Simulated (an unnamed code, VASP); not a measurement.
EuS in VASP and in the unnamed code

The input INCAR:

```
ALGO = Normal
EDIFF = 1E-7
EDIFFG = -0.01
ENCUT = 600
GGA = VW
GGA_COMPAT = False
IBRION = 2
ISIF = 3
ISMEAR = -1
ISPIN = 2
LASPH = True
LCHARG = False
LMAXMIX = 6
LORBIT = 11
LREAL = False
LWAVE = False
MAGMOM = 7 0
NELM = 200
NELMIN = 4
NSW = 60
PREC = Accurate
SIGMA = 0.05
```

KPOINTS

```
k-points
0
Gamma
  8 8 8
```

POSCAR

```
EuS
1.0
    0.0000000000      2.9785000000      2.9785000000
    2.9785000000      0.0000000000      2.9785000000
    2.9785000000      2.9785000000      0.0000000000
Eu S
1 1
Direct
    0.0000000000      0.0000000000      0.0000000000
    0.5000000000      0.5000000000      0.5000000000
```

input.yaml

```yaml
crystal:
  lattice:
    - [0.0, 2.9785, 2.9785]
    - [2.9785, 0.0, 2.9785]
    - [2.9785, 2.9785, 0.0]
  atoms:
    - { symbol: Eu, position: [0.0, 0.0, 0.0], spin: 7.0 }
    - { symbol: S, position: [0.5, 0.5, 0.5] }
hamiltonian:
  xc: { exchange: slater, correlation: vwn5 }
  pseudopotentials: { kind: paw }
magnetization:
  spin_polarized: true
kpoints:
  mp_grid: { grid: [8, 8, 8] }
scf:
  occupations: { method: fermi_dirac, width: 0.05 }
output:
  forces: true
  stress: true
  write_density: true
  write_potential: true
  elf: true
  volumetric_format: npy
relax:
  f_tol: 0.01
  max_steps: 40
  cell: { stress_tol: 0.05 }
```

Alike in both runs: task relaxation of cell and atoms; functional SVWN5; k mesh 8 × 8 × 8; occupations fermi-dirac, width 0.05 eV; collinear spin.

|  | VASP | unnamed code |
| --- | --- | --- |
| version | VASP 6.6.1 | unnamed code |
| potentials or method | VASP PAW PBE potentials, release 64 (Eu, S) | unnamed-code PAW |
| plane-wave cutoff (eV) | 600 | 420 |
| valence electrons in the cell | 23 | 23 |

The unnamed code gave:

| Property | Result |
| --- | --- |
| gap on the k mesh at the Fermi level, each at its own relaxed structure (eV) | none |
| net moment per atom (μB) | 3.44 |
| size of the moment on the site where the two differ most (μB) | 6.62 |
| relaxed volume (Å³/atom) | 22.59 |
| relaxed cell length with the largest relative difference (Å) | 3.998 |

Which values does VASP return?

gap on the k mesh at the Fermi level, each at its own relaxed structure (eV): none; net moment per atom (μB): 3.41; size of the moment on the site where the two differ most (μB): 6.51; relaxed volume (Å³/atom): 22.22; relaxed cell length with the largest relative difference (Å): 3.976.

VASP's potentials were made for PBE, not for SVWN5. Site moments also hang on the region over which each program counts them. A gap of «none» marks a metal or a gap that the smearing closes.

Neither program's run includes spin-orbit coupling. Noted on VASP's run: the volume moved by over 15 %. Noted on the unnamed code's run: the plane-wave basis is chosen anew once the cell has moved, so the energies of steps on either side of that aren't comparable.

How long it took:

- unnamed code: 11 s of wall time on 2 threads of an Arm Neoverse V1, started by `dft run input.yaml --threads 2 --pin off --max-ram 5120MiB --backend cpu --events-out ev --progress --plain --runs-dir out`.

Each time is that of a single run on a host shared with other jobs, which can slow it. The unnamed code's time covers its whole relaxation, of 5 steps. The unnamed code was a development build.
